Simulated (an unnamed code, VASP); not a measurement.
# One calculation of Sn, two programs

```
Sn
1.0
     0.00000    3.32194    3.32194
     3.32194    0.00000    3.32194
     3.32194    3.32194    0.00000
Sn
2
Direct
  0.50000 0.50000 0.50000
  0.75000 0.75000 0.75000
```

Alike in both runs: task single point; functional PBE; k mesh 12 × 12 × 12; occupations gaussian, width 0.1 eV; no spin polarisation.

```csv
,VASP,unnamed code
version,VASP 6.6.1,unnamed code
potentials or method,"VASP PAW PBE potentials, release 64 (Sn_d)","scalar-relativistic, plane waves, PAW"
plane-wave cutoff (eV),500,420
valence electrons in the cell,28,28
```

|  | VASP | unnamed code | unnamed code less VASP |
| --- | --- | --- | --- |
| gap on the k mesh at the Fermi level (eV) | none | none | - |
| pressure (GPa) | 0.2 | 0.2 | +0.04 |

A gap of «none» marks a metal or a gap that the smearing closes.

Run times:

|  | VASP | unnamed code |
| --- | --- | --- |
| wall time | not given | 15 s |
| run on | 1 core | 1 thread |
| processor | Intel Xeon 8259CL | not recorded |
| launch command | `mpirun -np 1 vasp_std > vasp.out` | `dft run input.yaml --threads 1 --pin off --max-ram 1331MiB --backend cpu --events-out ev --progress --plain --runs-dir out` |

Each run was timed once on a shared host, so it is rough. A time includes anything else that the run computed. The unnamed code was a development build. These times show the scale of the cost.
